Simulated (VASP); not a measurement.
# CdTe (R3m) in VASP: G0W0 quasiparticle levels with PBE

Aim: the G0W0 quasiparticle levels of CdTe with PBE.

Everything below comes from runs of VASP 6.6.1. Logs are shortened: lines on timing, memory, paths and dates and some standing lists are left out, and cuts for length are marked.

**1. The cell of the first run**

The structure is trigonal, space group R3m (No. 160). The conventional cell has a = 4.615 Å, b = 4.615 Å, c = 11.403 Å, α = 90.00°, β = 90.00°, γ = 120.00°. Cd (site symmetry 3m) has 4 Te at 2.83 to 2.84 Å within 3.7 Å. Te (site symmetry 3m) has 4 Cd at 2.83 to 2.84 Å within 3.7 Å.

**2. G0W0 quasiparticle levels, PBE**

The input, POSCAR:

```
CdTe
1.0
    0.0188925545      3.2824478948      3.2824478948
    3.2824478948      0.0188925545      3.2824478948
    3.2824478948      3.2824478948      0.0188925545
Cd Te
1 1
Direct
    0.0005719594      0.0005719594      0.0005719594
    0.2494280406      0.2494280406      0.2494280406
```

The input, INCAR.step1:

```
PREC     = Accurate       # precision mode
ENCUT    = 500            # plane-wave cutoff, eV
EDIFF    = 1E-8           # SCF threshold, eV
ISMEAR   = 0              # smearing method
SIGMA    = 0.01           # smearing width, eV
LREAL    = False          # projectors in reciprocal space
LASPH    = True           # aspherical terms in the spheres
NELM     = 60             # most SCF steps
ALGO     = Normal         # electronic algorithm
LWAVE    = True           # write WAVECAR
LCHARG   = False          # write CHGCAR
GGA      = PE             # functional
```

The input, INCAR.step2:

```
PREC     = Accurate       # precision mode
ENCUT    = 500            # plane-wave cutoff, eV
EDIFF    = 1E-8           # SCF threshold, eV
ISMEAR   = 0              # smearing method
SIGMA    = 0.01           # smearing width, eV
LREAL    = False          # projectors in reciprocal space
LASPH    = True           # aspherical terms in the spheres
NELM     = 1              # most SCF steps
ALGO     = Exact          # electronic algorithm
LWAVE    = True           # write WAVECAR
LCHARG   = False          # write CHGCAR
GGA      = PE             # functional
NBANDS   = 301            # bands
LOPTICS  = True           # frequency-dependent dielectric function
ISTART   = 1
```

The input, INCAR.step3:

```
PREC     = Accurate       # precision mode
ENCUT    = 500            # plane-wave cutoff, eV
EDIFF    = 1E-8           # SCF threshold, eV
ISMEAR   = 0              # smearing method
SIGMA    = 0.01           # smearing width, eV
LREAL    = False          # projectors in reciprocal space
LASPH    = True           # aspherical terms in the spheres
ALGO     = EVGW0          # electronic algorithm
LWAVE    = False          # write WAVECAR
LCHARG   = False          # write CHGCAR
GGA      = PE             # functional
NELMGW   = 1            
NBANDS   = 301            # bands
ENCUTGW  = 150.0          # cutoff of the response function
NOMEGA   = 96             # frequency points
PRECFOCK = Fast         
ISTART   = 1            
NBANDSGW = 17           
OMEGAMAX = 20
```

The input, KPOINTS:

```
Automatic mesh
0
Gamma
  4 4 4
```

Potentials or basis: VASP PAW PBE potentials, release 64 (Cd_GW, Te_GW).

Command:

```sh
$ cat potpaw_PBE.64/Cd_GW/POTCAR potpaw_PBE.64/Te_GW/POTCAR > POTCAR
$ cp INCAR.step1 INCAR
$ mpirun -np 1 vasp_std > vasp.out
$ cp INCAR.step2 INCAR
$ mpirun -np 1 vasp_std > vasp.out
$ cp INCAR.step3 INCAR
$ mpirun -np 1 vasp_std > vasp.out
```

OUTCAR:

```text
PREC = Accurate
   ENCUT = 500
   EDIFF = 1E-8
   ISMEAR = 0
   LREAL = False
   LASPH = True
   GGA = PE
   NELMGW = 1
   ENCUTGW = 150.0
   PRECFOCK = Fast
   ISTART = 1

 ion  position               nearest neighbor table
   1  0.001  0.001  0.001-   2 2.83   2 2.83   2 2.83   2 2.84
   2  0.249  0.249  0.249-   1 2.83   1 2.83   1 2.83   1 2.84

  LATTYP: Found a trigonal (rhomboedric) cell.
 ALAT       =     4.6421207753
 COS(alpha) =     0.5057472527

  Lattice vectors:

 A1 = (   0.0188925545,   3.2824478948,   3.2824478948)
 A2 = (   3.2824478948,   0.0188925545,   3.2824478948)
 A3 = (   3.2824478948,   3.2824478948,   0.0188925545)

Analysis of symmetry for initial positions (statically):
=====================================================================
 Subroutine PRICEL returns:
 Original cell was already a primitive cell.

 Routine SETGRP: Setting up the symmetry group for a
 trigonal (rhombohedral) supercell.

 Subroutine GETGRP returns: Found  6 space group operations
 (whereof  6 operations were pure point group operations)
 out of a pool of 12 trial point group operations.

The static configuration has the point symmetry C_3v.

Analysis of symmetry for dynamics (positions and initial velocities):
=====================================================================
 Subroutine PRICEL returns:
 Original cell was already a primitive cell.

 Routine SETGRP: Setting up the symmetry group for a
 trigonal (rhombohedral) supercell.

 Subroutine GETGRP returns: Found  6 space group operations
 (whereof  6 operations were pure point group operations)
 out of a pool of 12 trial point group operations.

The dynamic configuration has the point symmetry C_3v.

 Subroutine INISYM returns: Found  6 space group operations
 (whereof  6 operations are pure point group operations),
 and found     1 'primitive' translations

----------------------------------------------------------------------------------------

                                     Primitive cell

  volume of cell :      70.1226

  direct lattice vectors                    reciprocal lattice vectors
     0.018892554  3.282447895  3.282447895    -0.153646783  0.152767510  0.152767510
[... 52 lines left out ...]
 -0.250000  0.250000  0.250000      6.000000
  0.500000  0.500000  0.250000      6.000000
 -0.250000  0.500000  0.250000      6.000000
  0.500000  0.500000  0.500000      1.000000
   k-points           NKPTS =     13   k-points in BZ     NKDIM =     64   number of bands    NBANDS=    301
   number of dos      NEDOS =    301   number of ions     NIONS =      2
   total plane-waves  NPLWV =  46656
   dimension x,y,z NGX =    36 NGY =   36 NGZ =   36
   dimension x,y,z NGXF=    72 NGYF=   72 NGZF=   72
   ions per type =               1   1
   NGX,Y,Z   is equivalent  to a cutoff of  12.89, 12.89, 12.89 a.u.
   NGXF,Y,Z  is equivalent  to a cutoff of  25.78, 25.78, 25.78 a.u.
 SYSTEM =  unknown system
   PREC   = accura    normal or accurate (medium, high low for compatibility)
   ISTART =      1    job   : 0-new  1-cont  2-samecut
   ICHARG =      0    charge: 1-file 2-atom 10-const
   ISPIN  =      1    spin polarized calculation?
   LNONCOLLINEAR =      F non collinear calculations
   LSORBIT =      F    spin-orbit coupling
   LASPH  =      T    aspherical Exc in radial PAW
   ENCUT  =  500.0 eV  36.75 Ry    6.06 a.u.   8.46  8.46  8.46*2*pi/ulx,y,z
   NELM   =     60;   NELMIN=  2; NELMDL=  0     # of ELM steps
   EDIFF  = 0.1E-07   stopping-criterion for ELM
   LREAL  =      F    real-space projection
   EDIFFG = 0.1E-06   stopping-criterion for IOM
   NSW    =      0    number of steps for IOM
   IBRION =     -1    ionic relax: 0-MD 1-quasi-New 2-CG
   NFREE  =      0    steps in history (QN), initial steepest desc. (CG)
   ISIF   =      0    stress and relaxation
   ISYM   =      3    0-nonsym 1-usesym 2-fastsym
   POTIM  = 0.5000    time-step for ionic-motion
   TEBEG  =    0.0;   TEEND  =   0.0 temperature during run
   PSTRESS=    0.0 pullay stress
   NELECT =      18.0000    total number of electrons
   NUPDOWN=      -1.0000    fix difference up-down
   EMIN   =  10.00;   EMAX   =-10.00  energy-range for DOS
   EFERMI =   0.00;   METHOD = LEGACY
   ISMEAR =     0;   SIGMA  =   0.01  broadening in eV -4-tet -1-fermi 0-gaus
   EFERMI_NEDOS =   21; number of points for ismear=-14 and -15
   IALGO  =     38    algorithm
   IMIX   =      4    mixing-type and parameters
     AMIX     =   0.40;   BMIX     =  1.00
     AMIX_MAG =   1.60;   BMIX_MAG =  1.00
  volume/ion in A,a.u.               =      35.06       236.61
  Fermi-wavevector in a.u.,A,eV,Ry     =   1.040430  1.966128 14.728246  1.082496
  Thomas-Fermi vector in A             =   2.175006
   LORBIT       =      0    0 simple, 1 ext, 2 COOP (PROOUT), +10 PAW based schemes
   GGA     = PE    functional components
   LHFCALC =     T    Hartree Fock is set to
   PRECFOCK=fast      Normal, Fast or Accurate (Low or Medium for compatibility)
   ENCUT4O =  -1.0   cutoff for four orbital integrals eV
   NKREDX  =     1    reduce k-point grid by
   NKREDY  =     1    reduce k-point grid by
   NKREDZ  =     1    reduce k-point grid by
   AEXX    =    1.0000 exact exchange contribution
   HFSCREEN=    0.0000 screening length (either q_TF or 0.3 A-1)
   HFSCREENC=   0.0000 screening length for correlation (either q_TF or 0.3 A-1)
   ENCUTFOCK=  -1.0 apply spherical cutoff to Coloumb kernel
   IVDW    =     0    specifies the selected vdW correction
   LEPSILON=     F    determine dielectric tensor
   LRPA    =     F    only Hartree local field effects (RPA)
   LRPAFORCE           =     F    calculate RPA forces
   ENCUTGW             = 150.0    cutoff for response function in eV
   ENCUTGWSOFT         = 120.0    soft cutoff for Coulomb kernel in GW response function in eV
   ENCUTLF             =  -1.0    cutoff for local field effects
   NELMGW              =     1    number of iterations in solving QP/BSE equation
   NELMHF              =     1    number of iterations in the inner HF iteration
   NKREDLFX            =     1    NKREDLFY  =   1   NKREDLFZ  =   1
 non-spin polarized calculation
 Gauss-broadening in eV      SIGMA  =   0.01
  energy-cutoff  :      500.00
  volume of cell :       70.12
 maximum number of plane-waves:      1807
 NGX is ok and might be reduce to    36
  NGX = 18; NGY = 18; NGZ = 18
   NGX = 17   NGY = 17   NGZ = 17
 maximum number of plane-waves:       303

 QP shifts <psi_nk| G(iteration)W_0 |psi_nk>: iteration 1
 for sc-GW calculations column KS-energies equals QP-energies in previous step
 and V_xc(KS)=  KS-energies - (<T + V_ion + V_H > + <T+V_H+V_ion>^1  + <V_x>^1)

 k-point   1 :       0.0000    0.0000    0.0000
  band No.  KS-energies  QP-energies   sigma(KS)   V_xc(KS)     V^pw_x(r,r')   Z            occupation Imag(sigma)

      1      -7.9545      -8.3350     -11.5299     -10.9013     -17.1970       0.6054       2.0000       0.8430
      2      -5.1766      -6.8363     -17.7247     -15.2572     -22.9873       0.6727       2.0000       0.1798
      3      -5.1766      -6.8363     -17.7247     -15.2572     -22.9873       0.6727       2.0000       0.1798
      4      -5.1766      -6.8363     -17.7247     -15.2572     -22.9873       0.6727       2.0000       0.1798
      5      -4.9400      -6.6659     -18.0388     -15.4957     -23.2214       0.6787       2.0000       0.1320
      6      -4.9400      -6.6659     -18.0388     -15.4957     -23.2214       0.6787       2.0000       0.1320
[... 248 lines left out ...]
      3      -5.1187      -6.7931     -17.8136     -15.3293     -23.0658       0.6740       2.0000       0.1731
      4      -4.9323      -6.6522     -18.0538     -15.5175     -23.2485       0.6781       2.0000       0.1335
      5      -4.9323      -6.6522     -18.0538     -15.5175     -23.2485       0.6781       2.0000       0.1335
      6      -4.6170      -6.1823     -17.4909     -15.1896     -22.5785       0.6802       2.0000       0.1978
[... 9 lines left out ...]
     16      13.2782      13.2686      -8.5521      -8.5391      -3.2166       0.7330       0.0000      -0.3669
     17      14.2444      14.3420      -8.8184      -8.9503      -3.2473       0.7398       0.0000      -0.5146
```

OUTCAR.step1:

```text
PREC = Accurate
   ENCUT = 500
   EDIFF = 1E-8
   ISMEAR = 0
   LREAL = False
[... 417 lines left out ...]
      0.00377      0.00377      0.00377        -0.000257     -0.000257     -0.000257
      1.64218      1.64218      1.64218         0.000257      0.000257      0.000257
 -----------------------------------------------------------------------------------
    total drift:                                0.000008      0.000008      0.000008

  FREE ENERGIE OF THE ION-ELECTRON SYSTEM (eV)
  ---------------------------------------------------
  free  energy   TOTEN  =        -4.7672118670 eV

  energy  without entropy=       -4.7672118670  energy(sigma->0) =       -4.76721187
```

OUTCAR.step2:

```text
PREC = Accurate
   ENCUT = 500
   EDIFF = 1E-8
   ISMEAR = 0
   LREAL = False
[... 855 lines left out ...]
     0.00000    28.14282    28.14282    28.14282    -0.12883    -0.12883    -0.12883
     1.82508    13.72364    13.72364    13.72364     0.02844     0.02844     0.02844
     3.65016    17.34759    17.34759    17.34759    -0.07569    -0.07569    -0.07569
     5.47524     0.17452     0.17452     0.17452    -0.36594    -0.36594    -0.36594
     7.30032    -1.15799    -1.15799    -1.15799    -0.01655    -0.01655    -0.01655
     9.12540    -2.40238    -2.40238    -2.40238    -0.01566    -0.01566    -0.01566
[... 92 lines left out ...]
   178.85785     0.98425     0.98425     0.98425    -0.00000    -0.00000    -0.00000
   180.68293     0.98459     0.98459     0.98459    -0.00000    -0.00000    -0.00000
```

It took 11 min on 1 thread of Intel Xeon 6975P-C (Granite Rapids), shared host; peak memory 1.2 GiB.

What came out:

| Item | Value |
| --- | --- |
| Quasiparticle gap | 1.32 eV |
| Least direct quasiparticle gap | 1.32 eV |
| Band gap of the starting levels on the mesh | 0.65 eV |
| Least direct gap of the starting levels on the mesh | 0.65 eV |

Caveat: the k points lie up to 0.42 Å⁻¹ apart; bands, screening cutoff and mesh are small and nothing is extrapolated, so the quasiparticle values aren't converged; spin-orbit coupling is left out, which moves the levels of the heavy elements.
